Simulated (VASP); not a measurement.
Here is a VASP 6.6.1 calculation.

POSCAR

```
Zn
1.0
    2.6135017449      0.0000000000      0.0000000000
   -1.3067508724      2.2633589039      0.0000000000
    0.0000000000      0.0000000000      9.7588789650
Zn
4
Direct
    0.0000000000      0.0000000000      1.0000000000
    0.0000000000      1.0000000000      0.5000000000
    0.3333333333      0.6666666667      0.2500000000
    0.6666666667      0.3333333333      0.7500000000
```

Contents of INCAR.step1:

```
PREC = Accurate
ENCUT = 520
ISMEAR = -1
SIGMA = 0.1
LREAL = False
LASPH = True
NELM = 60
NBANDS = 32
GGA = PE
ALGO = Normal
EDIFF = 1E-4
LWAVE = True
LCHARG = False
```

Contents of INCAR.step2:

```
PREC = Accurate
ENCUT = 520
EDIFF = 1E-6
ISMEAR = -1
SIGMA = 0.1
LREAL = False
LASPH = True
NELM = 60
ALGO = Normal
ISIF = 2
LWAVE = False
LCHARG = False
METAGGA = R2SCAN
LMIXTAU = True
NBANDS = 32
ISTART = 1
```

The input KPOINTS:

```
Automatic mesh
0
Gamma
  13 13 4
```

Potentials or basis: VASP PAW PBE potentials, release 64 (Zn).

Command:

```console
$ cat potpaw_PBE.64/Zn/POTCAR > POTCAR
$ cp INCAR.step1 INCAR
$ mpirun -np 1 vasp_std > vasp.out
$ cp INCAR.step2 INCAR
$ mpirun -np 1 vasp_std > vasp.out
```

Question: Estimate the band gap on the k mesh.

Answer: Zero (bands 24 and 25 overlap by 4.33 eV).

Question: Estimate the pressure.

Answer: 0.4 GPa.

Stress tensor (GPa, compression positive):
```
0.50 0.00 0.00
0.00 0.50 0.00
0.00 0.00 0.09
```

Caveat: the PAW data sets were made with another functional, which shifts forces and pressure a little.

Time and hardware: the r2SCAN single point behind this (4 atoms in its input) needed 4.6 min on one MPI rank of Intel Xeon 6975P-C (Granite Rapids). The host was shared, so the time is rough.
